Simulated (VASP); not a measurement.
# FrI (Fm-3m) in VASP: further runs, part 2 of 2

VASP 6.6.1.

## 3. Single point, r2SCAN (63.85 Å³/atom)

Contents of POSCAR:

```
FrI
1.0
    0.0000000000      3.9968042104      3.9968042104
    3.9968042104      0.0000000000      3.9968042104
    3.9968042104      3.9968042104      0.0000000000
Fr I
1 1
Direct
    0.5000000000      0.5000000000      0.5000000000
    0.0000000000      0.0000000000      0.0000000000
```

Contents of INCAR.step1:

```
SYSTEM = FrI
ALGO = Normal
EDIFF = 1E-5
ENCUT = 550
GGA = PE
GGA_COMPAT = .False.
ISMEAR = 0
LASPH = .True.
LCHARG = .False.
LREAL = .False.
LWAVE = .True.
NBANDS = 15
NELM = 120
PREC = Accurate
SIGMA = 0.05
```

Contents of INCAR.step2:

```
SYSTEM = FrI
ALGO = Normal
EDIFF = 1E-6
ENCUT = 550
GGA_COMPAT = .False.
ISIF = 2
ISMEAR = 0
ISTART = 1
LASPH = .True.
LCHARG = .False.
LMIXTAU = .True.
LREAL = .False.
LWAVE = .False.
METAGGA = R2SCAN
NBANDS = 15
NELM = 120
PREC = Accurate
SIGMA = 0.05
```

Contents of KPOINTS:

```
k-points
0
Gamma
  6 6 6
  0 0 0
```

Potentials or basis: VASP PAW PBE potentials, release 64 (Fr_sv, I).

The run is started by

```bash
> cat potpaw_PBE.64/Fr_sv/POTCAR potpaw_PBE.64/I/POTCAR > POTCAR
> cp INCAR.step1 INCAR
> mpirun -np 1 vasp_std > vasp.out
> cp INCAR.step2 INCAR
> mpirun -np 1 vasp_std > vasp.out
```

OUTCAR:

```text
SYSTEM = FrI
   EDIFF = 1E-6
   ENCUT = 550
   ISIF = 2
   ISMEAR = 0
   ISTART = 1
   LASPH = .True.
   LREAL = .False.
   METAGGA = R2SCAN
   NELM = 120
   PREC = Accurate

 ion  position               nearest neighbor table
   1  0.500  0.500  0.500-
   2  0.000  0.000  0.000-

  LATTYP: Found a face centered cubic cell.
 ALAT       =     7.9936084208

  Lattice vectors:

 A1 = (   0.0000000000,   3.9968042104,   3.9968042104)
 A2 = (   3.9968042104,   0.0000000000,   3.9968042104)
 A3 = (   3.9968042104,   3.9968042104,   0.0000000000)

Analysis of symmetry for initial positions (statically):
=====================================================================
 Subroutine PRICEL returns:
 Original cell was already a primitive cell.

 Routine SETGRP: Setting up the symmetry group for a
 face centered cubic supercell.

 Subroutine GETGRP returns: Found 48 space group operations
 (whereof 48 operations were pure point group operations)
 out of a pool of 48 trial point group operations.

The static configuration has the point symmetry O_h .

Analysis of symmetry for dynamics (positions and initial velocities):
=====================================================================
 Subroutine PRICEL returns:
 Original cell was already a primitive cell.

 Routine SETGRP: Setting up the symmetry group for a
 face centered cubic supercell.

 Subroutine GETGRP returns: Found 48 space group operations
 (whereof 48 operations were pure point group operations)
 out of a pool of 48 trial point group operations.

The dynamic configuration has the point symmetry O_h .

 Subroutine INISYM returns: Found 48 space group operations
 (whereof 48 operations are pure point group operations),
 and found     1 'primitive' translations

----------------------------------------------------------------------------------------

                                     Primitive cell

  volume of cell :     127.6934

  direct lattice vectors                    reciprocal lattice vectors
     0.000000000  3.996804210  3.996804210    -0.125099948  0.125099948  0.125099948
     3.996804210  0.000000000  3.996804210     0.125099948 -0.125099948  0.125099948
     3.996804210  3.996804210  0.000000000     0.125099948  0.125099948 -0.125099948

  length of vectors
     5.652334720  5.652334720  5.652334720     0.216679466  0.216679466  0.216679466

  position of ions in fractional coordinates (direct lattice)
     0.500000000  0.500000000  0.500000000
     0.000000000  0.000000000  0.000000000

  ion indices of the primitive-cell ions
   primitive index   ion index
                 1           1
                 2           2

----------------------------------------------------------------------------------------

 KPOINTS: k-points

Automatic generation of k-mesh.
 Grid dimensions read from file:
 generate k-points for:    6    6    6

 Generating k-lattice:

  Cartesian coordinates                     Fractional coordinates (reciprocal lattice)
    -0.020849991  0.020849991  0.020849991     0.166666667  0.000000000  0.000000000
     0.020849991 -0.020849991  0.020849991     0.000000000  0.166666667  0.000000000
     0.020849991  0.020849991 -0.020849991     0.000000000  0.000000000  0.166666667

  Length of vectors
     0.036113244  0.036113244  0.036113244

  Shift w.r.t. Gamma in fractional coordinates (k-lattice)
     0.000000000  0.000000000  0.000000000

 Subroutine IBZKPT returns following result:
 ===========================================

 Found     16 irreducible k-points:

 Following reciprocal coordinates:
            Coordinates               Weight
  0.000000  0.000000  0.000000      1.000000
  0.166667  0.000000  0.000000      8.000000
  0.333333  0.000000  0.000000      8.000000
  0.500000  0.000000  0.000000      4.000000
  0.166667  0.166667  0.000000      6.000000
  0.333333  0.166667  0.000000     24.000000
[... 8 lines left out ...]
 -0.333333  0.333333  0.166667     24.000000
 -0.333333  0.500000  0.166667     12.000000
   k-points           NKPTS =     16   k-points in BZ     NKDIM =     16   number of bands    NBANDS=     15
   number of dos      NEDOS =    301   number of ions     NIONS =      2
   total plane-waves  NPLWV = 110592
   dimension x,y,z NGX =    48 NGY =   48 NGZ =   48
   dimension x,y,z NGXF=    96 NGYF=   96 NGZF=   96
   ions per type =               1   1
   NGX,Y,Z   is equivalent  to a cutoff of  14.12, 14.12, 14.12 a.u.
   NGXF,Y,Z  is equivalent  to a cutoff of  28.24, 28.24, 28.24 a.u.
 SYSTEM =  FrI
   PREC   = accura    normal or accurate (medium, high low for compatibility)
   ISTART =      1    job   : 0-new  1-cont  2-samecut
   ICHARG =      0    charge: 1-file 2-atom 10-const
   ISPIN  =      1    spin polarized calculation?
   LNONCOLLINEAR =      F non collinear calculations
   LSORBIT =      F    spin-orbit coupling
   LASPH  =      T    aspherical Exc in radial PAW
   ENCUT  =  550.0 eV  40.42 Ry    6.36 a.u.  10.81 10.81 10.81*2*pi/ulx,y,z
   NELM   =    120;   NELMIN=  2; NELMDL=  0     # of ELM steps
   EDIFF  = 0.1E-05   stopping-criterion for ELM
   LREAL  =      F    real-space projection
   EDIFFG = 0.1E-04   stopping-criterion for IOM
   NSW    =      0    number of steps for IOM
   IBRION =     -1    ionic relax: 0-MD 1-quasi-New 2-CG
   NFREE  =      0    steps in history (QN), initial steepest desc. (CG)
   ISIF   =      2    stress and relaxation
   ISYM   =      2    0-nonsym 1-usesym 2-fastsym
   POTIM  = 0.5000    time-step for ionic-motion
   TEBEG  =    0.0;   TEEND  =   0.0 temperature during run
   PSTRESS=    0.0 pullay stress
   NELECT =      16.0000    total number of electrons
   NUPDOWN=      -1.0000    fix difference up-down
   EMIN   =  10.00;   EMAX   =-10.00  energy-range for DOS
   EFERMI =   0.00;   METHOD = LEGACY
   ISMEAR =     0;   SIGMA  =   0.05  broadening in eV -4-tet -1-fermi 0-gaus
   EFERMI_NEDOS =   21; number of points for ismear=-14 and -15
   IALGO  =     38    algorithm
   IMIX   =      4    mixing-type and parameters
     AMIX     =   0.40;   BMIX     =  1.00
     AMIX_MAG =   1.60;   BMIX_MAG =  1.00
  volume/ion in A,a.u.               =      63.85       430.86
  Fermi-wavevector in a.u.,A,eV,Ry     =   0.819204  1.548071  9.130800  0.671095
  Thomas-Fermi vector in A             =   1.929967
   LORBIT       =      0    0 simple, 1 ext, 2 COOP (PROOUT), +10 PAW based schemes
   METAGGA = R2SCAN    functional components
   LHFCALC =     F    Hartree Fock is set to
   AEXX    =    0.0000 exact exchange contribution
   IVDW    =     0    specifies the selected vdW correction
   LEPSILON=     F    determine dielectric tensor
   LRPA    =     F    only Hartree local field effects (RPA)
 non-spin polarized calculation
 Gauss-broadening in eV      SIGMA  =   0.05
  energy-cutoff  :      550.00
  volume of cell :      127.69
 maximum number of plane-waves:      3765
 NGX is ok and might be reduce to    48
   NGX = 21   NGY = 21   NGZ = 21

 number of electron      16.0000000 magnetization

 Free energy of the ion-electron system (eV)
  ---------------------------------------------------
  ext. energy  EPLUGINS =         0.00000000
  ---------------------------------------------------
  free energy    TOTEN  =       -90.36549787 eV

  energy without entropy =      -90.36549787  energy(sigma->0) =      -90.36549787

 E-fermi :  -0.8202     XC(G=0):  -7.0104

 val. band max:       -1.0657766986   @ k =   0.0000   0.0000   0.0000
 cond. band min:       2.9950272966   @ k =   0.0000   0.0000   0.0000
 fundamental gap:      4.0608039952
 Fermi energy:        -0.8201762294

 k-point     1 :       0.0000    0.0000    0.0000
  band No.  band energies     occupation
      1     -23.5128      2.00000
      2     -11.5183      2.00000
      3      -6.9022      2.00000
      4      -6.9022      2.00000
      5      -6.9022      2.00000
      6      -1.0658      2.00000
      7      -1.0658      2.00000
      8      -1.0658      2.00000
      9       2.9950      0.00000
     10       5.1849      0.00000
     11       5.1849      0.00000
     12       5.1849      0.00000
     13       5.9833      0.00000
     14       5.9833      0.00000
[... 257 lines left out ...]
      2     -11.4992      2.00000
      3      -7.0813      2.00000
      4      -7.0185      2.00000
      5      -6.9146      2.00000
      6      -1.3757      2.00000
      7      -1.2076      2.00000
      8      -1.1533      2.00000
      9       4.4158      0.00000
     10       5.7051      0.00000
     11       5.8329      0.00000
     12       6.6993      0.00000
     13       7.6436      0.00000
     14       8.3517      0.00000
     15       8.7080      0.00000

------------------------ aborting loop because EDIFF is reached ----------------------------------------

  FORCE on cell =-STRESS in cart. coord.  units (eV):
  Direction    XX          YY          ZZ          XY          YZ          ZX
  --------------------------------------------------------------------------------------
  -------------------------------------------------------------------------------------
  Total       -0.1470543     -0.1470543     -0.1470543     -0.0000000     -0.0000000      0.0000000
  in kB       -1.8450992     -1.8450992     -1.8450992     -0.0000000     -0.0000000      0.0000000
  external PRESSURE =      -1.8450992 kB  Pullay stress =       0.0000000 kB

 VOLUME and BASIS-vectors are now :
 -----------------------------------------------------------------------------
  energy-cutoff  :      550.00
  volume of cell :      127.69
      direct lattice vectors                 reciprocal lattice vectors
     0.000000000  3.996804210  3.996804210    -0.125099948  0.125099948  0.125099948
     3.996804210  0.000000000  3.996804210     0.125099948 -0.125099948  0.125099948
     3.996804210  3.996804210  0.000000000     0.125099948  0.125099948 -0.125099948

 POSITION                                       TOTAL-FORCE (eV/Angst)
 -----------------------------------------------------------------------------------
      3.99680      3.99680      3.99680         0.000000      0.000000      0.000000
      0.00000      0.00000      0.00000        -0.000000     -0.000000     -0.000000
 -----------------------------------------------------------------------------------
    total drift:                               -0.000000     -0.000000     -0.000000

  FREE ENERGIE OF THE ION-ELECTRON SYSTEM (eV)
  ---------------------------------------------------
  free  energy   TOTEN  =       -90.3654978727 eV

  energy  without entropy=      -90.3654978727  energy(sigma->0) =      -90.36549787
```

Run time: 2.7 min. Hardware: 1 thread of Intel Xeon 8259CL, shared host; peak memory 0.39 GiB.

What came out:

```yaml
Free_energy: -90.3655 eV
Pressure: -0.2 GPa
Band_gap_on_the_k_mesh: 4.06 eV
```

Caveat: the PAW data sets were made with another functional, which shifts forces and pressure a little; spin-orbit coupling is left out, which moves the levels of the heavy elements.

## 4. Single point, r2SCAN (65.10 Å³/atom)

This run uses another cell than the first one, of 65.10 Å³/atom.

Contents of POSCAR:

```
FrI
1.0
    0.0000000000      4.0227582118      4.0227582118
    4.0227582118      0.0000000000      4.0227582118
    4.0227582118      4.0227582118      0.0000000000
Fr I
1 1
Direct
    0.5000000000      0.5000000000      0.5000000000
    0.0000000000      0.0000000000      0.0000000000
```

Contents of INCAR.step1:

```
PREC = Accurate ; ENCUT = 550
ISMEAR = 0 ; SIGMA = 0.05
LREAL = False ; LASPH = True
NELM = 120 ; NBANDS = 15
GGA = PE ; ALGO = Normal
EDIFF = 1E-5 ; LWAVE = True
LCHARG = False ; GGA_COMPAT = False
```

Contents of INCAR.step2:

```
PREC = Accurate ; ENCUT = 550
EDIFF = 1E-6 ; ISMEAR = 0
SIGMA = 0.05 ; LREAL = False
LASPH = True ; NELM = 120
ALGO = Normal ; ISIF = 2
LWAVE = False ; LCHARG = False
METAGGA = R2SCAN ; LMIXTAU = True
NBANDS = 15 ; ISTART = 1
GGA_COMPAT = False
```

Contents of KPOINTS:

```
regular mesh
0
Gamma
  6 6 6
```

The run is started by

```bash
> cat potpaw_PBE.64/Fr_sv/POTCAR potpaw_PBE.64/I/POTCAR > POTCAR
> cp INCAR.step1 INCAR
> mpirun -np 1 vasp_std > vasp.out
> cp INCAR.step2 INCAR
> mpirun -np 1 vasp_std > vasp.out
```

Run time: 2.6 min. Hardware: 1 thread of Intel Xeon 8259CL, shared host; peak memory 0.39 GiB.

The run converged. Its results:

```
Free energy            : -90.3616 eV
Pressure               : -0.3 GPa
Band gap on the k mesh : 4.03 eV
```

Levels at points of the mesh, in eV from the valence-band top:
```csv
k point,band 5,band 6,band 7,band 8,band 9,band 10,band 11,band 12
"(0.00, 0.00, 0.00)",-5.87,0.00,0.00,0.00,4.03,6.25,6.25,6.25
"(0.50, 0.00, 0.00)",-5.86,-0.70,-0.28,-0.28,6.27,6.60,8.10,8.10
"(0.50, 0.50, 0.00)",-5.95,-0.16,-0.05,-0.05,4.94,6.12,7.91,7.99
```

Caveat: the PAW data sets were made with another functional, which shifts forces and pressure a little; spin-orbit coupling is left out, which moves the levels of the heavy elements.

## 5. Summary

```csv
cell,gap on the mesh (eV),pressure (GPa)
"a = 5.649 Å, angles 60.0°, 2 atoms",4.06,-0.2
"a = 5.652 Å, angles 60.0°, 2 atoms",4.06,-0.2
"a = 5.689 Å, angles 60.0°, 2 atoms",4.03,-0.3
```

Alike in all rows: task single point; level r2SCAN; potentials or basis VASP PAW PBE potentials, release 64 (Fr_sv, I); no spin polarisation; k mesh 6 × 6 × 6; cutoff (eV) 550; smearing gaussian 0.05 eV.

Caveats: the PAW data sets were made with another functional, which shifts forces and pressure a little; spin-orbit coupling is left out, which moves the levels of the heavy elements.

Total energies depend on the potentials used, so only differences within one code and one set of settings carry meaning.
